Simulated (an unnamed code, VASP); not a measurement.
**PdRuC6N6: VASP beside the unnamed code**

```
Ru Pd C N
1.0
     0.00000    5.16675    5.16675
     5.16675    0.00000    5.16675
     5.16675    5.16675    0.00000
Ru Pd C N
1 1 6 6
Direct
  0.50000 0.50000 0.50000
  0.00000 0.00000 0.00000
  0.80596 0.19404 0.19404
  0.19404 0.80596 0.19404
  0.19404 0.19404 0.80596
  0.19404 0.80596 0.80596
  0.80596 0.19404 0.80596
  0.80596 0.80596 0.19404
  0.69364 0.30636 0.30636
  0.30636 0.69364 0.30636
  0.30636 0.30636 0.69364
  0.30636 0.69364 0.69364
  0.69364 0.30636 0.69364
  0.69364 0.69364 0.30636
```

Alike in both runs: functional PBE; k mesh 4 × 4 × 4; occupations gaussian, width 0.1 eV; collinear spin.

The unnamed code relaxed the structure, and its values are those at the end. VASP's run is a single point on that final structure, the one shown.

```csv
,VASP,unnamed code
version,VASP 6.6.1,unnamed code
potentials or method,"VASP PAW PBE potentials, release 64 (Ru_pv, Pd, C, N)","scalar-relativistic, plane waves, PAW"
plane-wave cutoff (eV),600,420
valence electrons in the cell,78,88
```

VASP gave:

| Item | Value |
| --- | --- |
| gap on the k mesh at the Fermi level (eV) | 1.52 |
| least direct gap on the mesh (eV) | 1.53 |
| pressure (GPa) | 0.4 |
| rms of the force components (eV/Å) | 0.213 |
| net moment per atom (μB) | 0.00 |

Estimate the unnamed code's values.

gap on the k mesh at the Fermi level (eV): 1.54; least direct gap on the mesh (eV): 1.55; pressure (GPa): 0.2; rms of the force components (eV/Å): 0.013; net moment per atom (μB): 0.00.

One of these differences is far larger than is usual between the two programs; its cause wasn't traced. VASP's potentials hold 78 valence electrons a cell and the unnamed code's 88, so a difference there can come from the potentials and not from the codes. The unnamed code's warnings: seeded moment not kept.

Noted on VASP's run: the standard files for N, O and F lose accuracy on very short bonds.

Run times:

|  | VASP | unnamed code |
| --- | --- | --- |
| wall time | not given | 71 s |
| run on | 1 core | 1 thread |
| processor | Intel Xeon 8259CL | Intel Xeon Platinum 8175M (Skylake/Cascade Lake) |
| launch command | `mpirun -np 1 vasp_std > vasp.out` | `dft run input.yaml --threads 1 --pin off --max-ram 2560MiB --backend cpu --events-out ev --progress --plain --runs-dir out` |

Each run was timed once on a shared host, so it is rough. The unnamed code's time covers its whole relaxation, of 4 steps. The unnamed code was a development build. These times show the scale of the cost.
